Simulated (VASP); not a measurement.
Input of a VASP 6.6.1 run:

Contents of POSCAR:

```
K2BePtF6
1.0
    0.0000000000      4.0389340000      4.0389340000
    4.0389340000      0.0000000000      4.0389340000
    4.0389340000      4.0389340000      0.0000000000
K F Pt Be
2 6 1 1
Direct
    0.2500000000      0.2500000000      0.2500000000
    0.7500000000      0.7500000000      0.7500000000
    0.7620000000      0.2380000000      0.2380000000
    0.2380000000      0.7620000000      0.2380000000
    0.2380000000      0.7620000000      0.7620000000
    0.7620000000      0.2380000000      0.7620000000
    0.2380000000      0.2380000000      0.7620000000
    0.7620000000      0.7620000000      0.2380000000
    0.0000000000      0.0000000000      0.0000000000
    0.5000000000      0.5000000000      0.5000000000
```

INCAR.step1

```
SYSTEM = K2BePtF6
PREC = Accurate
ENCUT = 520
ISMEAR = -5
SIGMA = 0.1
LREAL = .FALSE.
LASPH = .TRUE.
NELM = 60
NBANDS = 47
GGA = PE
ALGO = Normal
EDIFF = 1E-4
LWAVE = .TRUE.
LCHARG = .FALSE.
```

The input INCAR.step2:

```
SYSTEM = K2BePtF6
PREC = Accurate
ENCUT = 520
EDIFF = 1E-6
ISMEAR = -5
SIGMA = 0.1
LREAL = .FALSE.
LASPH = .TRUE.
NELM = 60
ALGO = Normal
ISIF = 2
LWAVE = .FALSE.
LCHARG = .TRUE.
METAGGA = R2SCAN
LMIXTAU = .TRUE.
LELF = .TRUE.
LVHAR = .TRUE.
NBANDS = 47
ISTART = 1
```

File KPOINTS:

```
Automatic mesh
0
G
  4 4 4
  0 0 0
```

Potentials or basis: VASP PAW PBE potentials, release 64 (K_sv, F, Pt, Be).

The run is started by

```bash
$ cat potpaw_PBE.64/K_sv/POTCAR potpaw_PBE.64/F/POTCAR potpaw_PBE.64/Pt/POTCAR potpaw_PBE.64/Be/POTCAR > POTCAR
$ cp INCAR.step1 INCAR
$ mpirun -np 1 vasp_std > vasp.out
$ cp INCAR.step2 INCAR
$ mpirun -np 1 vasp_std > vasp.out
```

Task: Estimate the band gap on the k mesh.

Result: Zero (bands 36 and 37 overlap by 0.29 eV).

Task: What does it give for the largest force?

Result: 5.383 eV/Å.

Task: Estimate the pressure.

Result: 17.4 GPa.

Forces on the atoms (eV/Å):
```
K    0.000  0.000  0.000
K    0.000  0.000  0.000
F    5.383  0.000  0.000
F    0.000  5.383  0.000
F   -5.383  0.000  0.000
F    0.000 -5.383  0.000
F    0.000  0.000  5.383
F    0.000  0.000 -5.383
Pt   0.000  0.000  0.000
Be   0.000  0.000  0.000
```

Caveat: the cell stands under pressure; the PAW data sets were made with another functional, which shifts forces and pressure a little; spin-orbit coupling is left out, which moves the levels of the heavy elements; tetrahedron occupations give inexact forces and stress in metals.

Run time: the r2SCAN single point behind this (10 atoms in its input) took 4.7 min of wall time on one MPI rank of Intel Xeon Platinum 8375C (Ice Lake). The host was shared, so the time is rough.
